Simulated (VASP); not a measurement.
# BeS2 (P-42_1m) in VASP: a series of runs, part 2 of 3

VASP 6.6.1. The steps go on from the part before.

**4. Single point, PBE (18.89 Å³/atom)**

This run uses another cell than the first one, of 18.89 Å³/atom.

Contents of INCAR:

```
ALGO = Normal ; EDIFF = 1E-7
ENCUT = 520 ; GGA = PE
ISIF = 2 ; ISMEAR = 0
LASPH = T ; LCHARG = F
LREAL = F ; LWAVE = F
NBANDS = 23 ; NELM = 100
PREC = Accurate ; SIGMA = 0.02
```

Contents of KPOINTS:

```
k-points
0
Gamma
  6 6 6
```

Contents of POSCAR:

```
BeS2
1.0
    4.6544144102      0.0000000000      0.0000000000
    0.0000000000      4.6544144102      0.0000000000
    0.0000000000      0.0000000000      5.2317342327
Be S
2 4
Direct
    0.0000000000      0.0000000000      0.0000000000
    0.5000000000      0.5000000000      0.0000000000
    0.8396562501      0.3396562501      0.2201585389
    0.1603437499      0.6603437499      0.2201585389
    0.3396562501      0.1603437499      0.7798414611
    0.6603437499      0.8396562501      0.7798414611
```

Potentials or basis: VASP PAW PBE potentials, release 64 (Be, S).

Command:

```console
$ cat potpaw_PBE.64/Be/POTCAR potpaw_PBE.64/S/POTCAR > POTCAR
$ mpirun -np 1 vasp_std > vasp.out
```

OUTCAR:

```text
EDIFF = 1E-7
   ENCUT = 520
   GGA = PE
   ISIF = 2
   ISMEAR = 0
   LASPH = T
   LREAL = F
   NELM = 100
   PREC = Accurate

 ion  position               nearest neighbor table
   1  0.000  0.000  0.000-   3 2.09   4 2.09   5 2.09   6 2.09
   2  0.500  0.500  0.000-   3 2.09   4 2.09   5 2.09   6 2.09
   3  0.840  0.340  0.220-   1 2.09   2 2.09   4 2.11
   4  0.160  0.660  0.220-   1 2.09   2 2.09   3 2.11
   5  0.340  0.160  0.780-   1 2.09   2 2.09   6 2.11
   6  0.660  0.840  0.780-   1 2.09   2 2.09   5 2.11

  LATTYP: Found a simple tetragonal cell.
 ALAT       =     4.6544144102
 C/A-ratio  =     1.1240370478

  Lattice vectors:

 A1 = (   4.6544144102,   0.0000000000,   0.0000000000)
 A2 = (   0.0000000000,   4.6544144102,   0.0000000000)
 A3 = (   0.0000000000,   0.0000000000,   5.2317342327)

Analysis of symmetry for initial positions (statically):
=====================================================================
 Subroutine PRICEL returns:
 Original cell was already a primitive cell.

 Routine SETGRP: Setting up the symmetry group for a
 simple tetragonal supercell.

 Subroutine GETGRP returns: Found  8 space group operations
 (whereof  4 operations were pure point group operations)
 out of a pool of 16 trial point group operations.

The static configuration has the point symmetry S_4 .
 The point group associated with its full space group is D_2d.

Analysis of symmetry for dynamics (positions and initial velocities):
=====================================================================
 Subroutine PRICEL returns:
 Original cell was already a primitive cell.

 Routine SETGRP: Setting up the symmetry group for a
 simple tetragonal supercell.

 Subroutine GETGRP returns: Found  8 space group operations
 (whereof  4 operations were pure point group operations)
[... 131 lines left out ...]
     AMIX_MAG =   1.60;   BMIX_MAG =  1.00
  volume/ion in A,a.u.               =      18.89       127.47
  Fermi-wavevector in a.u.,A,eV,Ry     =   1.027233  1.941189 14.356969  1.055207
  Thomas-Fermi vector in A             =   2.161167
   LORBIT       =      0    0 simple, 1 ext, 2 COOP (PROOUT), +10 PAW based schemes
   GGA     = PE    functional components
   LHFCALC =     F    Hartree Fock is set to
   AEXX    =    0.0000 exact exchange contribution
   IVDW    =     0    specifies the selected vdW correction
   LEPSILON=     F    determine dielectric tensor
   LRPA    =     F    only Hartree local field effects (RPA)
 non-spin polarized calculation
 Gauss-broadening in eV      SIGMA  =   0.02
  energy-cutoff  :      520.00
  volume of cell :      113.34
 maximum number of plane-waves:      3108
 NGX is ok and might be reduce to    36

 number of electron      27.9999995 magnetization

 Free energy of the ion-electron system (eV)
  ---------------------------------------------------
  ext. energy  EPLUGINS =         0.00000000
  ---------------------------------------------------
  free energy    TOTEN  =       -27.50032434 eV

  energy without entropy =      -27.50032434  energy(sigma->0) =      -27.50032434

 E-fermi :   2.8260     XC(G=0):  -8.7747

 val. band max:        2.7057686136   @ k =   0.5000   0.5000   0.5000
 cond. band min:       4.8659216757   @ k =   0.3333   0.1667   0.0000
 fundamental gap:      2.1601530621
 Fermi energy:         2.8260353213

 k-point     1 :       0.0000    0.0000    0.0000
  band No.  band energies     occupation
      1     -12.0999      2.00000
      2     -10.9788      2.00000
      3      -7.6248      2.00000
      4      -7.6248      2.00000
      5      -2.5746      2.00000
      6      -2.0164      2.00000
[... 613 lines left out ...]
     22      10.3172      0.00000
     23      11.2667      0.00000

 [... further k-points ...]

------------------------ aborting loop because EDIFF is reached ----------------------------------------

  FORCE on cell =-STRESS in cart. coord.  units (eV):
  Direction    XX          YY          ZZ          XY          YZ          ZX
  --------------------------------------------------------------------------------------
  -------------------------------------------------------------------------------------
  Total        0.5706942      0.5706942      0.7617707      0.0000000      0.0000000      0.0000000
  in kB        8.0674863      8.0674863     10.7685955      0.0000000      0.0000000      0.0000000
  external PRESSURE =       8.9678561 kB  Pullay stress =       0.0000000 kB

 VOLUME and BASIS-vectors are now :
 -----------------------------------------------------------------------------
  energy-cutoff  :      520.00
  volume of cell :      113.34
      direct lattice vectors                 reciprocal lattice vectors
     4.654414410  0.000000000  0.000000000     0.214849799  0.000000000  0.000000000
     0.000000000  4.654414410  0.000000000     0.000000000  0.214849799  0.000000000
     0.000000000  0.000000000  5.231734233     0.000000000  0.000000000  0.191141208

 POSITION                                       TOTAL-FORCE (eV/Angst)
 -----------------------------------------------------------------------------------
      0.00000      0.00000      0.00000        -0.000000      0.000000     -0.000000
      2.32721      2.32721      0.00000         0.000000      0.000000     -0.000000
      3.90811      1.58090      1.15181         0.074121      0.074121      0.009616
      0.74631      3.07351      1.15181        -0.074121     -0.074121      0.009616
      1.58090      0.74631      4.07992         0.074121     -0.074121     -0.009616
      3.07351      3.90811      4.07992        -0.074121      0.074121     -0.009616
 -----------------------------------------------------------------------------------
    total drift:                                0.000000      0.000000      0.000000

  FREE ENERGIE OF THE ION-ELECTRON SYSTEM (eV)
  ---------------------------------------------------
  free  energy   TOTEN  =       -27.5003243368 eV

  energy  without entropy=      -27.5003243368  energy(sigma->0) =      -27.50032434
```

stdout:

```text
POSCAR found type information on POSCAR BeS
 POSCAR found :  2 types and       6 ions
 scaLAPACK will be used
 LDA part: xc-table for (Slater+PW92), standard interpolation
 POSCAR, INCAR and KPOINTS ok, starting setup
 FFT: planning ... GRIDC
 FFT: planning ... GRID_SOFT
 FFT: planning ... GRID
 WAVECAR not read
 entering main loop
```

It took 50 s on 1 thread of Intel Xeon Platinum 8488C (Sapphire Rapids), shared host; peak memory 0.25 GiB.

What came out:

```
Free energy            : -27.5003 eV
Pressure               : 0.9 GPa
Largest force          : 0.105 eV/Å
Band gap on the k mesh : 2.16 eV (least direct gap 2.39 eV)
```

Forces on the atoms (eV/Å):
```
Be   0.000  0.000  0.000
Be   0.000  0.000  0.000
S    0.074  0.074  0.010
S   -0.074 -0.074  0.010
S    0.074 -0.074 -0.010
S   -0.074  0.074 -0.010
```

Stress tensor (GPa, compression positive):
```
0.81 0.00 0.00
0.00 0.81 0.00
0.00 0.00 1.08
```

Caveat: this functional lacks dispersion, which binds layers or chains, so the pressure and a relaxed spacing across them are unreliable. A k mesh can miss the band edges.

**5. Single point, PBE**

This run uses another cell than the first one, of 21.47 Å³/atom.

Contents of INCAR:

```
SYSTEM = BeS2
PREC     = Accurate       ! precision mode
ENCUT    = 520            ! plane-wave cutoff, eV
EDIFF    = 1E-6           ! SCF threshold, eV
ISMEAR   = 0              ! smearing method
SIGMA    = 0.02           ! smearing width, eV
LREAL    = .False.        ! projectors in reciprocal space
LASPH    = .True.         ! aspherical terms in the spheres
NELM     = 100            ! most SCF steps
ALGO     = Normal         ! electronic algorithm
ISIF     = 2              ! what is computed and relaxed
LWAVE    = .False.        ! write WAVECAR
LCHARG   = .False.        ! write CHGCAR
GGA      = PE             ! functional
NBANDS   = 23             ! bands
```

Contents of KPOINTS:

```
Automatic mesh
0
Gamma
  6 6 6
  0 0 0
```

Contents of POSCAR:

```
BeS2
1.0
    4.6758804207      0.0000000000      0.0000000000
    0.0000000000      4.6758804207      0.0000000000
    0.0000000000      0.0000000000      5.8906918754
Be S
2 4
Direct
    0.0000000000      0.0000000000      0.0000000000
    0.5000000000      0.5000000000      0.0000000000
    0.8401156284      0.3401156284      0.1958750442
    0.1598843716      0.6598843716      0.1958750442
    0.3401156284      0.1598843716      0.8041249558
    0.6598843716      0.8401156284      0.8041249558
```

Command:

```console
$ cat potpaw_PBE.64/Be/POTCAR potpaw_PBE.64/S/POTCAR > POTCAR
$ mpirun -np 1 vasp_std > vasp.out
```

Run time: 56 s. Hardware: 1 thread of Intel Xeon Platinum 8488C (Sapphire Rapids), shared host; peak memory 0.28 GiB.

It converged, with:

```yaml
Free_energy: -27.5385 eV
Pressure: -0.2 GPa
Largest_force: 0.098 eV/Å
Band_gap_on_the_k_mesh: 2.44 eV (least direct gap 2.60 eV)
```

Forces in eV/Å, atoms in the order of the input:
```
Be   0.000  0.000  0.000
Be   0.000  0.000  0.000
S    0.069  0.069  0.009
S   -0.069 -0.069  0.009
S    0.069 -0.069 -0.009
S   -0.069  0.069 -0.009
```

Stress tensor (GPa, compression positive):
```
-0.26  0.00  0.00
 0.00 -0.26  0.00
 0.00  0.00  0.03
```

Levels at points of the mesh, in eV from the valence-band top:
| k point | band 11 | band 12 | band 13 | band 14 | band 15 | band 16 | band 17 | band 18 |
| --- | --- | --- | --- | --- | --- | --- | --- | --- |
| (0.00, 0.00, 0.00) | -2.05 | -1.53 | -0.48 | -0.48 | 2.97 | 2.97 | 4.44 | 5.83 |
| (0.50, 0.00, 0.00) | -1.95 | -1.95 | 0.00 | 0.00 | 2.60 | 2.60 | 5.66 | 5.66 |
| (0.50, 0.50, 0.00) | -0.40 | -0.40 | -0.36 | -0.36 | 3.51 | 3.51 | 5.52 | 5.52 |
| (0.00, 0.00, 0.50) | -2.18 | -2.09 | -0.45 | -0.45 | 2.88 | 2.88 | 4.65 | 6.42 |
| (0.50, 0.00, 0.50) | -2.01 | -2.01 | -0.16 | -0.16 | 2.94 | 2.94 | 5.97 | 5.97 |
| (0.50, 0.50, 0.50) | -0.36 | -0.36 | -0.05 | -0.05 | 3.48 | 3.48 | 6.08 | 6.08 |

Caveat: this functional lacks dispersion, which binds layers or chains, so the pressure and a relaxed spacing across them are unreliable.

[end of part 2 of 3]
